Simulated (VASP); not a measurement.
# MnHg (Pm-3m) in VASP: notebook

Runs on MnHg. Level: PBEsol. Tasks: single point.

Program: VASP 6.6.1. These are calculated values, not measurements. Logs are shortened: lines on timing, memory, paths and dates and some standing lists are left out, and cuts for length are marked.

### 1 The cell of the first run

It takes space group Pm-3m (No. 221, cubic). The conventional cell has a = 3.503 Å, b = 3.503 Å, c = 3.503 Å, α = 90.00°, β = 90.00°, γ = 90.00°. Within 4.0 Å of Mn (site symmetry m-3m) lie 8 Hg at 3.03 Å and 6 Mn at 3.50 Å. Hg (site symmetry m-3m) has 8 Mn at 3.03 Å and 6 Hg at 3.50 Å within 4.0 Å.

### 2 Single point, PBEsol, collinear spin, antiferromagnetic start

The input, INCAR:

```
  PREC = Accurate
  ENCUT = 520
  EDIFF = 1E-7
  ISMEAR = 0
  SIGMA = 0.1
  LREAL = F
  LASPH = T
  NELM = 150
  ALGO = Normal
  ISIF = 2
  LWAVE = F
  LCHARG = F
  ISPIN = 2
  MAGMOM = 4 -4 0 0
  LORBIT = 11
  LMAXMIX = 4
  GGA = PS
  NBANDS = 37
```

The input, KPOINTS:

```
Automatic mesh
0
Gamma
  12 12 6
```

The input, POSCAR:

```
MnHg
1.0
    3.5030327844      0.0000000000      3.5030327844
    0.0000000000      3.5030327844      3.5030327844
    0.0000000000      0.0000000000      7.0060655689
Mn Hg
2 2
Direct
    0.5000000000      0.5000000000      0.7500000000
    0.5000000000      0.5000000000      0.2500000000
    0.0000000000      0.0000000000      0.0000000000
    0.0000000000      0.0000000000      0.5000000000
```

Potentials or basis: VASP PAW PBE potentials, release 64 (Mn_pv, Hg).

Command:

```bash
> cat potpaw_PBE.64/Mn_pv/POTCAR potpaw_PBE.64/Hg/POTCAR > POTCAR
> mpirun -np 1 vasp_std > vasp.out
```

OUTCAR:

```text
PREC = Accurate
   ENCUT = 520
   EDIFF = 1E-7
   ISMEAR = 0
   LREAL = F
   LASPH = T
   NELM = 150
   ISIF = 2
   ISPIN = 2
   LORBIT = 11
   GGA = PS

 ion  position               nearest neighbor table
   1  0.500  0.500  0.750-   4 3.03   3 3.03   4 3.03   3 3.03   4 3.03   3 3.03   4 3.03   3 3.03

   2  0.500  0.500  0.250-   3 3.03   4 3.03   4 3.03   3 3.03   4 3.03   3 3.03   3 3.03   4 3.03

   3  0.000  0.000  0.000-   1 3.03   2 3.03   2 3.03   1 3.03   2 3.03   1 3.03   1 3.03   2 3.03
                             4 3.50   4 3.50   4 3.50   4 3.50   4 3.50   4 3.50
   4  0.000  0.000  0.500-   2 3.03   1 3.03   2 3.03   1 3.03   2 3.03   1 3.03   2 3.03   1 3.03
                             3 3.50   3 3.50   3 3.50   3 3.50   3 3.50   3 3.50

  LATTYP: Found a face centered cubic cell.
 ALAT       =     7.0060655688

  Lattice vectors:

 A1 = (   3.5030327844,  -3.5030327844,   0.0000000000)
 A2 = (   3.5030327844,   0.0000000000,   3.5030327844)
 A3 = (   0.0000000000,  -3.5030327844,   3.5030327845)

Analysis of symmetry for initial positions (statically):
=====================================================================
 Subroutine PRICEL returns following result:

  LATTYP: Found a simple cubic cell.
 ALAT       =     3.5030327844
[... 12 lines left out ...]
 Subroutine GETGRP returns: Found 48 space group operations
 (whereof 48 operations were pure point group operations)
 out of a pool of 48 trial point group operations.

The static configuration has the point symmetry O_h .

Analysis of symmetry for dynamics (positions and initial velocities):
=====================================================================
 Subroutine PRICEL returns following result:

  LATTYP: Found a simple cubic cell.
 ALAT       =     3.5030327844
[... 12 lines left out ...]
 Subroutine GETGRP returns: Found 48 space group operations
 (whereof 48 operations were pure point group operations)
 out of a pool of 48 trial point group operations.

The dynamic configuration has the point symmetry O_h .

Analysis of structural, dynamic, and magnetic symmetry:
=====================================================================
 Subroutine PRICEL returns following result:

  LATTYP: Found a simple cubic cell.
 ALAT       =     3.5030327844
[... 12 lines left out ...]
 Subroutine GETGRP returns: Found 48 space group operations
 (whereof 48 operations were pure point group operations)
 out of a pool of 48 trial point group operations.

The overall configuration has the point symmetry O_h .

 Subroutine INISYM returns: Found 48 space group operations
 (whereof 48 operations are pure point group operations),
 and found     2 'primitive' translations

----------------------------------------------------------------------------------------

                                     Primitive cell

  volume of cell :      42.9866

  direct lattice vectors                    reciprocal lattice vectors
     0.000000000 -3.503032784  0.000000000     0.000000000 -0.285466926  0.000000000
     3.503032784  0.000000000 -0.000000000     0.285466926  0.000000000  0.000000000
     0.000000000  0.000000000  3.503032784     0.000000000  0.000000000  0.285466926

  length of vectors
     3.503032784  3.503032784  3.503032784     0.285466926  0.285466926  0.285466926

  position of ions in fractional coordinates (direct lattice)
     0.500000000  0.500000000  0.500000000
     0.000000000  0.000000000  0.000000000

  ion indices of the primitive-cell ions
   primitive index   ion index
                 1           1
                 2           3

----------------------------------------------------------------------------------------

 KPOINTS: Automatic mesh

Automatic generation of k-mesh.
 Grid dimensions read from file:
 generate k-points for:   12   12    6

 Generating k-lattice:

  Cartesian coordinates                     Fractional coordinates (reciprocal lattice)
     0.023788910  0.000000000  0.000000000     0.083333333  0.000000000  0.000000000
     0.000000000  0.023788910  0.000000000     0.000000000  0.083333333  0.000000000
    -0.023788910 -0.023788910  0.023788910     0.000000000  0.000000000  0.166666667

  Length of vectors
     0.023788910  0.023788910  0.041203602

  Shift w.r.t. Gamma in fractional coordinates (k-lattice)
     0.000000000  0.000000000  0.000000000

 Subroutine IBZKPT returns following result:
 ===========================================

 Found     44 irreducible k-points:

 Following reciprocal coordinates:
            Coordinates               Weight
  0.000000  0.000000  0.000000      1.000000
  0.083333  0.000000  0.000000      6.000000
  0.166667  0.000000  0.000000      6.000000
  0.250000  0.000000  0.000000      6.000000
  0.333333  0.000000  0.000000      6.000000
  0.416667  0.000000  0.000000      6.000000
[... 16 lines left out ...]
  0.333333  0.333333  0.000000     12.000000
  0.416667  0.333333  0.000000     24.000000
 [... further k-points ...]
   k-points           NKPTS =     44   k-points in BZ     NKDIM =     44   number of bands    NBANDS=     37
   number of dos      NEDOS =    301   number of ions     NIONS =      4
   total plane-waves  NPLWV =  86400
   dimension x,y,z NGX =    40 NGY =   40 NGZ =   54
   dimension x,y,z NGXF=    80 NGYF=   80 NGZF=  108
   ions per type =               2   2
   NGX,Y,Z   is equivalent  to a cutoff of  13.42, 13.42, 12.81 a.u.
   NGXF,Y,Z  is equivalent  to a cutoff of  26.85, 26.85, 25.63 a.u.
 SYSTEM =  unknown system
   PREC   = accura    normal or accurate (medium, high low for compatibility)
   ISTART =      0    job   : 0-new  1-cont  2-samecut
   ICHARG =      2    charge: 1-file 2-atom 10-const
   ISPIN  =      2    spin polarized calculation?
   LNONCOLLINEAR =      F non collinear calculations
   LSORBIT =      F    spin-orbit coupling
   LASPH  =      T    aspherical Exc in radial PAW
   ENCUT  =  520.0 eV  38.22 Ry    6.18 a.u.   9.21  9.21 13.03*2*pi/ulx,y,z
   NELM   =    150;   NELMIN=  2; NELMDL= -5     # of ELM steps
   EDIFF  = 0.1E-06   stopping-criterion for ELM
   LREAL  =      F    real-space projection
   EDIFFG = 0.1E-05   stopping-criterion for IOM
   NSW    =      0    number of steps for IOM
   IBRION =     -1    ionic relax: 0-MD 1-quasi-New 2-CG
   NFREE  =      0    steps in history (QN), initial steepest desc. (CG)
   ISIF   =      2    stress and relaxation
   ISYM   =      2    0-nonsym 1-usesym 2-fastsym
   POTIM  = 0.5000    time-step for ionic-motion
   TEBEG  =    0.0;   TEEND  =   0.0 temperature during run
   PSTRESS=    0.0 pullay stress
   NELECT =      50.0000    total number of electrons
   NUPDOWN=      -1.0000    fix difference up-down
   EMIN   =  10.00;   EMAX   =-10.00  energy-range for DOS
   EFERMI =   0.00;   METHOD = LEGACY
   ISMEAR =     0;   SIGMA  =   0.10  broadening in eV -4-tet -1-fermi 0-gaus
   EFERMI_NEDOS =   21; number of points for ismear=-14 and -15
   IALGO  =     38    algorithm
   IMIX   =      4    mixing-type and parameters
     AMIX     =   0.40;   BMIX     =  1.00
     AMIX_MAG =   1.60;   BMIX_MAG =  1.00
  volume/ion in A,a.u.               =      21.49       145.04
  Fermi-wavevector in a.u.,A,eV,Ry     =   1.366503  2.582316 25.406578  1.867331
  Thomas-Fermi vector in A             =   2.492638
   LORBIT       =     11    0 simple, 1 ext, 2 COOP (PROOUT), +10 PAW based schemes
   GGA     = PS    functional components
   LHFCALC =     F    Hartree Fock is set to
   AEXX    =    0.0000 exact exchange contribution
   IVDW    =     0    specifies the selected vdW correction
   LEPSILON=     F    determine dielectric tensor
   LRPA    =     F    only Hartree local field effects (RPA)
 spin polarized calculation
 Gauss-broadening in eV      SIGMA  =   0.10
  energy-cutoff  :      520.00
  volume of cell :       85.97
 maximum number of plane-waves:      2332
 NGX is ok and might be reduce to    40

 number of electron      49.9999992 magnetization       0.0000000

 number of electron      49.9999992 magnetization      -0.0000000

 Free energy of the ion-electron system (eV)
  ---------------------------------------------------
  ext. energy  EPLUGINS =         0.00000000
  ---------------------------------------------------
  free energy    TOTEN  =       -18.49934353 eV

  energy without entropy =      -18.48359057  energy(sigma->0) =      -18.49146705

 E-fermi :   3.9939     XC(G=0): -10.9610

 val. band max:        3.9889713736   @ k =   0.2500   0.0000   0.1667
 cond. band min:       4.0224106330   @ k =   0.0833   0.0000   0.0000
 fundamental gap:      0.0334392594
 Fermi energy:         3.9938822832

 spin component 1

 k-point     1 :       0.0000    0.0000    0.0000
  band No.  band energies     occupation
      1     -46.4022      1.00000
      2     -46.4022      1.00000
      3     -46.4022      1.00000
      4     -42.1676      1.00000
      5     -42.1675      1.00000
      6     -42.1675      1.00000
[... 949 lines left out ...]
     36      12.7499      0.00000
     37      13.3404      0.00000

 [... further k-points ...]

 spin component 2

 k-point     1 :       0.0000    0.0000    0.0000
  band No.  band energies     occupation
      1     -46.4022      1.00000
      2     -46.4022      1.00000
      3     -46.4022      1.00000
      4     -42.1676      1.00000
      5     -42.1675      1.00000
      6     -42.1675      1.00000
[... 949 lines left out ...]
     36      12.7499      0.00000
     37      13.3404      0.00000

 [... further k-points ...]

------------------------ aborting loop because EDIFF is reached ----------------------------------------

  FORCE on cell =-STRESS in cart. coord.  units (eV):
  Direction    XX          YY          ZZ          XY          YZ          ZX
  --------------------------------------------------------------------------------------
  -------------------------------------------------------------------------------------
  Total       -6.5048467     -6.5048467     -6.5048467      0.0000000      0.0000000      0.0000000
  in kB     -121.2230063   -121.2230063   -121.2230063      0.0000000      0.0000000      0.0000000
  external PRESSURE =    -121.2230063 kB  Pullay stress =       0.0000000 kB

 VOLUME and BASIS-vectors are now :
 -----------------------------------------------------------------------------
  energy-cutoff  :      520.00
  volume of cell :       85.97
      direct lattice vectors                 reciprocal lattice vectors
     3.503032784  0.000000000  3.503032784     0.285466926  0.000000000  0.000000000
     0.000000000  3.503032784  3.503032784     0.000000000  0.285466926  0.000000000
     0.000000000  0.000000000  7.006065569    -0.142733463 -0.142733463  0.142733463

 POSITION                                       TOTAL-FORCE (eV/Angst)
 -----------------------------------------------------------------------------------
      1.75152      1.75152      8.75758        -0.000000      0.000000     -0.000000
      1.75152      1.75152      5.25455         0.000000      0.000000      0.000000
      0.00000      0.00000      0.00000         0.000000      0.000000     -0.000000
      0.00000      0.00000      3.50303         0.000000     -0.000000      0.000000
 -----------------------------------------------------------------------------------
    total drift:                               -0.000000      0.000000      0.000000

  FREE ENERGIE OF THE ION-ELECTRON SYSTEM (eV)
  ---------------------------------------------------
  free  energy   TOTEN  =       -18.4993435308 eV

  energy  without entropy=      -18.4835905737  energy(sigma->0) =      -18.49146705

 total charge

# of ion       s       p       d       tot
------------------------------------------
    1        0.234   6.133   4.907  11.273
    2        0.234   6.133   4.907  11.273
    3        0.830   0.387   9.250  10.467
    4        0.830   0.387   9.250  10.467
--------------------------------------------------
tot          2.127  13.041  28.313  43.481

 magnetization (x)

# of ion       s       p       d       tot
------------------------------------------
    1        0.061   0.044   3.966   4.071
    2       -0.061  -0.044  -3.966  -4.071
    3        0.000   0.000   0.000   0.000
    4        0.000   0.000   0.000   0.000
--------------------------------------------------
tot          0.000   0.000   0.000   0.000
```

Wall time 6.1 min (1 thread of Intel Xeon Platinum 8259CL at 2.50GHz (Skylake/Cascade Lake), shared host); peak memory 0.47 GiB.

Results:

| Item | Value |
| --- | --- |
| Free energy | -18.4993 eV |
| Pressure | -12.1 GPa |
| Band gap on the k mesh | zero (filled and empty bands overlap) |
| Net moment | 0.00 μB per cell |
| Site moments | Mn +4.07, -4.07; Hg +0.00 μB |
| Valence electrons inside the program's atomic spheres | Mn 11.27; Hg 10.47 |

Levels at points of the mesh, in eV from the Fermi level:
Spin up:
```tsv
k point	band 23	band 24	band 25	band 26	band 27	band 28
(0.00, 0.00, 0.00)	-0.38	0.11	0.11	0.11	1.00	1.00
(0.50, 0.00, 0.00)	-2.52	-1.47	-1.25	-1.25	0.84	0.84
(0.00, 0.00, 0.50)	-2.62	-0.14	-0.14	0.50	0.87	0.87
```
Spin down:
| k point | band 22 | band 23 | band 24 | band 25 | band 26 | band 27 | band 28 | band 29 |
| --- | --- | --- | --- | --- | --- | --- | --- | --- |
| (0.00, 0.00, 0.00) | -2.84 | -0.38 | 0.11 | 0.11 | 0.11 | 1.00 | 1.00 | 3.98 |
| (0.50, 0.00, 0.00) | -2.80 | -2.52 | -1.47 | -1.25 | -1.25 | 0.84 | 0.84 | 0.92 |
| (0.00, 0.00, 0.50) | -2.80 | -2.62 | -0.14 | -0.14 | 0.50 | 0.87 | 0.87 | 1.57 |

Caveat: the cell stands under tension; the PAW data sets were made with another functional, which shifts forces and pressure a little; spin-orbit coupling is left out, which moves the levels of the heavy elements.

### 3 Single point, PBEsol

This run uses another cell than the first one: it holds 2 atoms, not 4.

The input, INCAR:

```
SYSTEM = MnHg
PREC = Accurate
ENCUT = 520
EDIFF = 1E-6
ISMEAR = 0
SIGMA = 0.1
LREAL = .False.
LASPH = .True.
NELM = 80
ALGO = Normal
ISIF = 2
LWAVE = .False.
LCHARG = .False.
GGA = PS
NBANDS = 20
```

The input, KPOINTS:

```
Automatic mesh
0
Gamma
  12 12 12
  0 0 0
```

The input, POSCAR:

```
MnHg
1.0
    3.3150000000      0.0000000000      0.0000000000
    0.0000000000      3.3150000000      0.0000000000
    0.0000000000      0.0000000000      3.3150000000
Mn Hg
1 1
Direct
    0.5000000000      0.5000000000      0.5000000000
    0.0000000000      0.0000000000      0.0000000000
```

Potentials or basis: VASP PAW PBE potentials, release 64 (Mn_pv, Hg).

Command:

```bash
> cat potpaw_PBE.64/Mn_pv/POTCAR potpaw_PBE.64/Hg/POTCAR > POTCAR
> mpirun -np 1 vasp_std > vasp.out
```

Run time: 58 s. Hardware: 1 thread of Intel Xeon 8259CL, shared host; peak memory 0.2 GiB.

Results (log left out):

* Free energy: -8.1206 eV
* Pressure: -20.1 GPa
* Band gap on the k mesh: zero (an odd number of electrons rules out a gap without spin polarisation)

Levels at points of the mesh, in eV from the Fermi level:
| k point | band 9 | band 10 | band 11 | band 12 | band 13 | band 14 | band 15 | band 16 | band 17 | band 18 |
| --- | --- | --- | --- | --- | --- | --- | --- | --- | --- | --- |
| (0.00, 0.00, 0.00) | -6.51 | -0.70 | -0.70 | 0.26 | 0.26 | 0.26 | 5.76 | 5.76 | 5.76 | 9.74 |
| (0.50, 0.00, 0.00) | -4.39 | -4.10 | -1.03 | -0.55 | -0.55 | 0.07 | 0.75 | 10.92 | 10.92 | 11.61 |
| (0.50, 0.50, 0.00) | -3.24 | -0.83 | -0.83 | -0.47 | 0.17 | 0.17 | 0.47 | 2.33 | 4.29 | 12.58 |
| (0.50, 0.50, 0.50) | -1.91 | -1.91 | -1.91 | 0.50 | 0.50 | 0.96 | 5.33 | 5.33 | 5.33 | 5.91 |

Caveat: the cell stands under tension; the PAW data sets were made with another functional, which shifts forces and pressure a little; spin-orbit coupling is left out, which moves the levels of the heavy elements; the run has no spin polarisation. Spin polarisation is off, so any magnetic state and its effect on volume and gap are missing.
